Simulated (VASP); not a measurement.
# Na16H (a cell with a defect) in VASP: further runs

Runs on Na16H (a cell with a defect). Level: r2SCAN+D3(BJ). Tasks: single point.

Everything below comes from runs of VASP 6.6.1. Logs are shortened: lines on timing, memory, paths and dates and some standing lists are left out, and cuts for length are marked.

## 1. The cell of the first run

The cell holds a defect, 17 atoms: a = 8.460 Å, b = 8.460 Å, c = 8.460 Å, α = 90.00°, β = 90.00°, γ = 90.00°.

## 2. Single point, r2SCAN+D3(BJ)

POSCAR reads:

```
Na16H
1.0
    8.4600000000      0.0000000000      0.0000000000
    0.0000000000      8.4600000000      0.0000000000
    0.0000000000      0.0000000000      8.4600000000
Na H
16 1
Direct
   -0.0639361702      0.0158865248      0.0207801418
    0.5476713948      0.0667494090     -0.0312647754
    0.1497517730      0.4229669031     -0.0696217494
    0.0096099291     -0.0522576832      0.5381796690
    0.2013120567      0.2503191489      0.2325531915
    0.5319858156      0.5084278960      0.1556028369
    0.3964775414      0.0603427896      0.4514184397
    0.8459810875      0.3262884161      0.1259810875
    0.0572340426      0.5120094563      0.5560874704
    0.1305437352      0.7763238771      0.2091134752
    0.2723167849      0.1931087470      0.7581323877
    0.3915130024      0.5701654846      0.4795153664
    0.8251773050      0.6485106383      0.2943026005
    0.6854373522      0.2009692671      0.6642907801
    0.2920449173      0.8105319149      0.7486288416
    0.7252245863      0.6734397163      0.8574586288
    0.3039834515      0.5299290780      0.7523522459
```

INCAR.step1 reads:

```
SYSTEM = Na16H
  ALGO = Normal
  EDIFF = 1E-4
  ENCUT = 520
  GGA = PE
  ISMEAR = -1
  LASPH = .TRUE.
  LCHARG = .FALSE.
  LREAL = Auto
  LWAVE = .TRUE.
  NBANDS = 70
  NELM = 80
  PREC = Accurate
  SIGMA = 0.1
```

INCAR.step2 reads:

```
SYSTEM = Na16H
  ALGO = Normal
  EDIFF = 1E-6
  ENCUT = 520
  ISIF = 2
  ISMEAR = -1
  ISTART = 1
  IVDW = 12
  LASPH = .TRUE.
  LCHARG = .FALSE.
  LMIXTAU = .TRUE.
  LREAL = Auto
  LWAVE = .FALSE.
  METAGGA = R2SCAN
  NBANDS = 70
  NELM = 80
  PREC = Accurate
  SIGMA = 0.1
  VDW_A1 = 0.49484001
  VDW_A2 = 5.73083694
  VDW_S6 = 1.0
  VDW_S8 = 0.78981345
```

KPOINTS reads:

```
k-points
0
G
  2 2 2
  0 0 0
```

Potentials or basis: VASP PAW PBE potentials, release 64 (Na_pv, H).

Command:

```bash
cat potpaw_PBE.64/Na_pv/POTCAR potpaw_PBE.64/H/POTCAR > POTCAR
cp INCAR.step1 INCAR
mpirun -np 1 vasp_std > vasp.out
cp INCAR.step2 INCAR
mpirun -np 1 vasp_std > vasp.out
```

OUTCAR:

```text
SYSTEM = Na16H
   EDIFF = 1E-6
   ENCUT = 520
   ISIF = 2
   ISMEAR = -1
   ISTART = 1
   IVDW = 12
   LASPH = .TRUE.
   LREAL = Auto
   METAGGA = R2SCAN
   NELM = 80
   PREC = Accurate
 IVDW          = 12

 ion  position               nearest neighbor table
   1  0.936  0.016  0.021-
   2  0.548  0.067  0.969-
   3  0.150  0.423  0.930-  11 2.64
   4  0.010  0.948  0.538-
   5  0.201  0.250  0.233-
   6  0.532  0.508  0.156-
   7  0.396  0.060  0.451-
   8  0.846  0.326  0.126-
   9  0.057  0.512  0.556-
  10  0.131  0.776  0.209-
  11  0.272  0.193  0.758-   3 2.64
  12  0.392  0.570  0.480-
  13  0.825  0.649  0.294-
  14  0.685  0.201  0.664-
  15  0.292  0.811  0.749-
  16  0.725  0.673  0.857-
  17  0.304  0.530  0.752-

  LATTYP: Found a simple cubic cell.
 ALAT       =     8.4600000000

  Lattice vectors:

 A1 = (   8.4600000000,   0.0000000000,   0.0000000000)
 A2 = (   0.0000000000,   8.4600000000,   0.0000000000)
 A3 = (   0.0000000000,   0.0000000000,   8.4600000000)

Analysis of symmetry for initial positions (statically):
=====================================================================
 Subroutine PRICEL returns:
 Original cell was already a primitive cell.

 Routine SETGRP: Setting up the symmetry group for a
 simple cubic supercell.

 Subroutine GETGRP returns: Found  1 space group operations
 (whereof  1 operations were pure point group operations)
 out of a pool of 48 trial point group operations.

The static configuration has the point symmetry C_1 .

Analysis of symmetry for dynamics (positions and initial velocities):
=====================================================================
 Subroutine PRICEL returns:
 Original cell was already a primitive cell.

 Routine SETGRP: Setting up the symmetry group for a
 simple cubic supercell.

 Subroutine GETGRP returns: Found  1 space group operations
 (whereof  1 operations were pure point group operations)
 out of a pool of 48 trial point group operations.

The dynamic configuration has the point symmetry C_1 .

 Subroutine INISYM returns: Found  1 space group operations
 (whereof  1 operations are pure point group operations),
[... 107 lines left out ...]
   ENCUT  =  520.0 eV  38.22 Ry    6.18 a.u.  15.73 15.73 15.73*2*pi/ulx,y,z
   NELM   =     80;   NELMIN=  2; NELMDL=  0     # of ELM steps
   EDIFF  = 0.1E-05   stopping-criterion for ELM
   LREAL  =      T    real-space projection
   EDIFFG = 0.1E-04   stopping-criterion for IOM
   NSW    =      0    number of steps for IOM
   IBRION =     -1    ionic relax: 0-MD 1-quasi-New 2-CG
   NFREE  =      0    steps in history (QN), initial steepest desc. (CG)
   ISIF   =      2    stress and relaxation
   ISYM   =      2    0-nonsym 1-usesym 2-fastsym
   POTIM  = 0.5000    time-step for ionic-motion
   TEBEG  =    0.0;   TEEND  =   0.0 temperature during run
   PSTRESS=    0.0 pullay stress
   NELECT =     113.0000    total number of electrons
   NUPDOWN=      -1.0000    fix difference up-down
   EMIN   =  10.00;   EMAX   =-10.00  energy-range for DOS
   EFERMI =   0.00;   METHOD = LEGACY
   ISMEAR =    -1;   SIGMA  =   0.10  broadening in eV -4-tet -1-fermi 0-gaus
   EFERMI_NEDOS =   21; number of points for ismear=-14 and -15
   IALGO  =     38    algorithm
   IMIX   =      4    mixing-type and parameters
     AMIX     =   0.40;   BMIX     =  1.00
     AMIX_MAG =   1.60;   BMIX_MAG =  1.00
  volume/ion in A,a.u.               =      35.62       240.36
  Fermi-wavevector in a.u.,A,eV,Ry     =   0.935543  1.767921 11.908383  0.875241
  Thomas-Fermi vector in A             =   2.062462
   LORBIT       =      0    0 simple, 1 ext, 2 COOP (PROOUT), +10 PAW based schemes
   METAGGA = R2SCAN    functional components
   LHFCALC =     F    Hartree Fock is set to
   AEXX    =    0.0000 exact exchange contribution
   IVDW    =    12    specifies the selected vdW correction
   LEPSILON=     F    determine dielectric tensor
   LRPA    =     F    only Hartree local field effects (RPA)
 non-spin polarized calculation
  energy-cutoff  :      520.00
  volume of cell :      605.50
 maximum number of plane-waves:     16384
 NGX is ok and might be reduce to    64

 number of electron     113.0000001 magnetization

 Free energy of the ion-electron system (eV)
  ---------------------------------------------------
  ext. energy  EPLUGINS =         0.00000000
  ---------------------------------------------------
  free energy    TOTEN  =       -57.05695200 eV

  energy without entropy =      -56.74348789  energy(sigma->0) =      -56.90021995

 E-fermi :   0.1902     XC(G=0):  -6.8046

 val. band max:        0.1719490244   @ k =   0.5000   0.5000   0.0000
 cond. band min:       0.1927854743   @ k =   0.0000   0.5000   0.5000
 fundamental gap:      0.0208364499
 Fermi energy:         0.1901902020

 k-point     1 :       0.0000    0.0000    0.0000
  band No.  band energies     occupation
      1     -26.1525      2.00000
      2     -26.1374      2.00000
      3     -26.1326      2.00000
      4     -26.1086      2.00000
      5     -26.1037      2.00000
      6     -26.0605      2.00000
[... 557 lines left out ...]
     67       2.8719      0.00000
     68       2.9578      0.00000
 [bands above 68 left out]

------------------------ aborting loop because EDIFF is reached ----------------------------------------

 Edisp (eV)   -1.15618

 E8    (eV) :    -0.4468

  FORCE on cell =-STRESS in cart. coord.  units (eV):
  Direction    XX          YY          ZZ          XY          YZ          ZX
  --------------------------------------------------------------------------------------
  -------------------------------------------------------------------------------------
  Total       5.24525     1.42787     2.71049    -1.74691     1.09314     0.18076
  in kB      13.87924     3.77823     7.17212    -4.62243     2.89252     0.47829
  external pressure =        8.28 kB  Pullay stress =        0.00 kB

 VOLUME and BASIS-vectors are now :
 -----------------------------------------------------------------------------
  energy-cutoff  :      520.00
  volume of cell :      605.50
      direct lattice vectors                 reciprocal lattice vectors
     8.460000000  0.000000000  0.000000000     0.118203310  0.000000000  0.000000000
     0.000000000  8.460000000  0.000000000     0.000000000  0.118203310  0.000000000
     0.000000000  0.000000000  8.460000000     0.000000000  0.000000000  0.118203310

 POSITION                                       TOTAL-FORCE (eV/Angst)
 -----------------------------------------------------------------------------------
      7.91910      0.13440      0.17580         0.182520     -0.291728     -0.378077
      4.63330      0.56470      8.19550        -0.200620     -0.219689      0.558691
      1.26690      3.57830      7.87100        -0.174767      0.838577      0.113556
      0.08130      8.01790      4.55300        -0.346045      0.216107      0.006440
      1.70310      2.11770      1.96740         0.000611     -0.024191      0.211930
      4.50060      4.30130      1.31640        -0.603437     -0.137676     -0.396335
[... 9 lines left out ...]
      6.13540      5.69730      7.25410         0.197989     -0.003991     -0.242647
      2.57170      4.48320      6.36490        -0.152549      0.005451     -0.368075
 -----------------------------------------------------------------------------------
    total drift:                                0.033711      0.001081      0.053879

  FREE ENERGIE OF THE ION-ELECTRON SYSTEM (eV)
  ---------------------------------------------------
  free  energy   TOTEN  =       -58.2131359129 eV

  energy  without entropy=      -57.8996718001  energy(sigma->0) =      -58.05640386
```

It took 38 min on 1 thread of Oxide Virtual Turin-like, shared host; peak memory 0.72 GiB.

What came out:

| Item | Value |
| --- | --- |
| Free energy | -58.2131 eV |
| Pressure | 0.8 GPa |
| Largest force | 0.864 eV/Å |
| Band gap on the k mesh | zero (an odd number of electrons rules out a gap without spin polarisation) |
| Dispersion energy per atom | -0.068 eV |

Forces on the atoms (eV/Å):
```
Na   0.183 -0.292 -0.378
Na  -0.201 -0.220  0.559
Na  -0.175  0.839  0.114
Na  -0.346  0.216  0.006
Na   0.001 -0.024  0.212
Na  -0.603 -0.138 -0.396
Na   0.411 -0.350 -0.346
Na  -0.196  0.010  0.129
Na  -0.217 -0.259  0.179
Na   0.757 -0.123 -0.162
Na  -0.095  0.095 -0.175
Na   0.274 -0.115  0.303
Na  -0.264  0.348  0.281
Na   0.412  0.354 -0.184
Na   0.015 -0.343  0.470
Na   0.198 -0.004 -0.243
H   -0.153  0.005 -0.368
```

Stress tensor (GPa, compression positive):
```
 1.39 -0.46  0.05
-0.46  0.38  0.29
 0.05  0.29  0.72
```

Caveat: the k points lie up to 0.37 Å⁻¹ apart, too coarse for converged energies and pressures of a metal; the atoms stand as in a frame of molecular dynamics; the PAW data sets were made with another functional, which shifts forces and pressure a little.

## 3. Single point, r2SCAN+D3(BJ)

POSCAR reads:

```
Na16H
1.0
    8.4600000000      0.0000000000      0.0000000000
    0.0000000000      8.4600000000      0.0000000000
    0.0000000000      0.0000000000      8.4600000000
Na H
16 1
Direct
    0.0128959811     -0.0160283688      0.0000236407
    0.5168203310     -0.0253782506      0.0190780142
   -0.0018203310      0.5184869976     -0.0332387707
    0.0017612293     -0.0014893617      0.4901891253
    0.2502836879      0.2563711584      0.2499054374
    0.4993617021      0.4985815603      0.0018085106
    0.4878605201      0.0144799054      0.4745271868
    0.7689125296      0.2694917258      0.2697754137
   -0.0128014184      0.4848581560      0.5084751773
    0.2462056738      0.7183687943      0.2188416076
    0.2431914894      0.2271040189      0.7487706856
    0.4831205674      0.5342553191      0.5057328605
    0.7368794326      0.7808865248      0.2699527187
    0.7521631206      0.2550236407      0.7392198582
    0.2543617021      0.7489598109      0.7668439716
    0.7592080378      0.7288534279      0.7717494090
    0.3024231678      0.3233806147      0.5139479905
```

INCAR.step1 reads:

```
PREC = Accurate
ENCUT = 520
ISMEAR = -1
SIGMA = 0.1
LREAL = Auto
LASPH = True
NELM = 80
NBANDS = 70
GGA = PE
ALGO = Normal
EDIFF = 1E-4
LWAVE = True
LCHARG = False
```

INCAR.step2 reads:

```
PREC = Accurate
ENCUT = 520
EDIFF = 1E-7
ISMEAR = -1
SIGMA = 0.1
LREAL = Auto
LASPH = True
NELM = 80
ALGO = Normal
ISIF = 2
LWAVE = False
LCHARG = True
METAGGA = R2SCAN
LMIXTAU = True
IVDW = 12
VDW_S6 = 1.0
VDW_S8 = 0.78981345
VDW_A1 = 0.49484001
VDW_A2 = 5.73083694
LELF = True
LVHAR = True
NBANDS = 70
ISTART = 1
```

KPOINTS reads:

```
regular mesh
0
Gamma
  2 2 2
```

Potentials or basis: VASP PAW PBE potentials, release 64 (Na_pv, H).

Command:

```bash
cat potpaw_PBE.64/Na_pv/POTCAR potpaw_PBE.64/H/POTCAR > POTCAR
cp INCAR.step1 INCAR
mpirun -np 1 vasp_std > vasp.out
cp INCAR.step2 INCAR
mpirun -np 1 vasp_std > vasp.out
```

Run time: 20 min. Hardware: 1 thread of Oxide Virtual Turin-like, shared host; peak memory 0.72 GiB.

It converged, with:

```
Free energy                : -60.8664 eV
Pressure                   : -0.2 GPa
Largest force              : 0.392 eV/Å
Band gap on the k mesh     : zero (an odd number of electrons rules out a gap without spin polarisation)
Dispersion energy per atom : -0.068 eV
```

Forces on the atoms (eV/Å):
```
Na  -0.107  0.118  0.055
Na  -0.086  0.213 -0.158
Na   0.042 -0.250  0.299
Na   0.030 -0.100  0.084
Na   0.001  0.043  0.047
Na   0.111 -0.080 -0.006
Na  -0.099  0.048  0.193
Na  -0.134 -0.037 -0.232
Na   0.291  0.125 -0.026
Na  -0.082  0.172  0.176
Na   0.107  0.133  0.014
Na  -0.017 -0.292  0.022
Na   0.170 -0.275 -0.060
Na  -0.107 -0.125  0.113
Na   0.043  0.116 -0.172
Na  -0.156  0.225 -0.181
H   -0.007 -0.036 -0.171
```

Stress tensor (GPa, compression positive):
```
-0.22  0.02  0.02
 0.02 -0.36 -0.04
 0.02 -0.04 -0.12
```

Levels at points of the mesh, in eV from the Fermi level:
| k point | band 53 | band 54 | band 55 | band 56 | band 57 | band 58 | band 59 | band 60 |
| --- | --- | --- | --- | --- | --- | --- | --- | --- |
| (0.00, 0.00, 0.00) | -1.03 | -0.95 | -0.90 | -0.18 | 0.82 | 0.84 | 0.86 | 0.88 |
| (0.50, 0.00, 0.00) | -0.57 | -0.51 | -0.47 | -0.38 | -0.36 | -0.35 | 0.50 | 1.36 |
| (0.00, 0.50, 0.00) | -0.59 | -0.50 | -0.49 | -0.44 | -0.42 | -0.37 | 0.62 | 1.34 |
| (0.00, 0.00, 0.50) | -0.55 | -0.50 | -0.49 | -0.46 | -0.43 | -0.40 | 0.68 | 1.37 |
| (0.50, 0.50, 0.00) | -1.24 | 0.00 | 0.03 | 0.04 | 0.06 | 0.07 | 0.10 | 0.14 |
| (0.00, 0.50, 0.50) | -1.32 | -0.04 | -0.02 | 0.07 | 0.08 | 0.10 | 0.16 | 0.17 |
| (0.50, 0.00, 0.50) | -1.23 | -0.01 | 0.01 | 0.05 | 0.07 | 0.09 | 0.10 | 0.15 |
| (0.50, 0.50, 0.50) | -1.60 | -1.53 | -1.51 | -1.46 | 0.23 | 2.22 | 2.27 | 2.32 |

Caveat: the k points lie up to 0.37 Å⁻¹ apart, too coarse for converged energies and pressures of a metal; the PAW data sets were made with another functional, which shifts forces and pressure a little.

The gap in the log of VASP goes by the Fermi energy; the results here count the filled bands.